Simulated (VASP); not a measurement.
A run of VASP 6.6.1 is set up as follows.

The input INCAR:

```
SYSTEM = TiH5
PREC     = Accurate       ! precision mode
ENCUT    = 500            ! plane-wave cutoff, eV
EDIFF    = 1E-7           ! SCF threshold, eV
ISMEAR   = 0              ! smearing method
SIGMA    = 0.2            ! smearing width, eV
LREAL    = .False.        ! projectors in reciprocal space
LASPH    = .True.         ! aspherical terms in the spheres
NELM     = 120            ! most SCF steps
ALGO     = Normal         ! electronic algorithm
ISIF     = 3              ! what is computed and relaxed
LWAVE    = .False.        ! write WAVECAR
LCHARG   = .False.        ! write CHGCAR
GGA      = PE             ! functional
IBRION   = 2              ! ionic algorithm
NSW      = 36             ! ionic steps
EDIFFG   = -0.08          ! ionic threshold
GGA_COMPAT= .False.      
NELMIN   = 4
```

KPOINTS

```
regular mesh
0
Gamma
  5 5 5
  0 0 0
```

Contents of POSCAR:

```
TiH5
1.0
    0.0000000000      2.9500862100      2.9500862100
    2.9500862100      0.0000000000      2.9500862100
    2.9500862100      2.9500862100      0.0000000000
Ti H
1 5
Direct
    0.0000000000      0.0000000000      0.0000000000
    0.3750000000      0.3750000000      0.8750000000
    0.3750000000      0.8750000000      0.3750000000
    0.8750000000      0.3750000000      0.3750000000
    0.3750000000      0.3750000000      0.3750000000
    0.7500000000      0.7500000000      0.7500000000
```

Potentials or basis: VASP PAW PBE potentials, release 64 (Ti_sv, H).

Launch:

```sh
$ cat potpaw_PBE.64/Ti_sv/POTCAR potpaw_PBE.64/H/POTCAR > POTCAR
$ mpirun -np 1 vasp_std > vasp.out
```

**Question.** Predict the band gap on the k mesh.

**Answer.** Zero (an odd number of electrons rules out a gap without spin polarisation).

**Question.** Predict the relaxed cell.

**Answer.** a = 3.443 Å, b = 3.443 Å, c = 3.443 Å, α = 60.00°, β = 60.00°, γ = 60.00°.

**Question.** Estimate the space group after relaxing (to 0.1 Å).

**Answer.** F-43m (No. 216).

Final structure:
```
CELL_PARAMETERS angstrom
0.00000 2.43467 2.43467
2.43467 0.00000 2.43467
2.43467 2.43467 0.00000
ATOMIC_POSITIONS crystal
Ti 0.00000 0.00000 0.00000
H 0.37294 0.37294 0.88118
H 0.37294 0.88118 0.37294
H 0.88118 0.37294 0.37294
H 0.37294 0.37294 0.37294
H 0.75000 0.75000 0.75000
```

Caveat: the k points lie up to 0.45 Å⁻¹ apart in the final cell, too coarse for converged energies and pressures of a metal.

Timing: the PBE cell relaxation behind this (6 atoms in its input) needed 1.9 min (wall time) on one MPI rank of Intel Xeon 8259CL. The host was shared, so the time is rough.
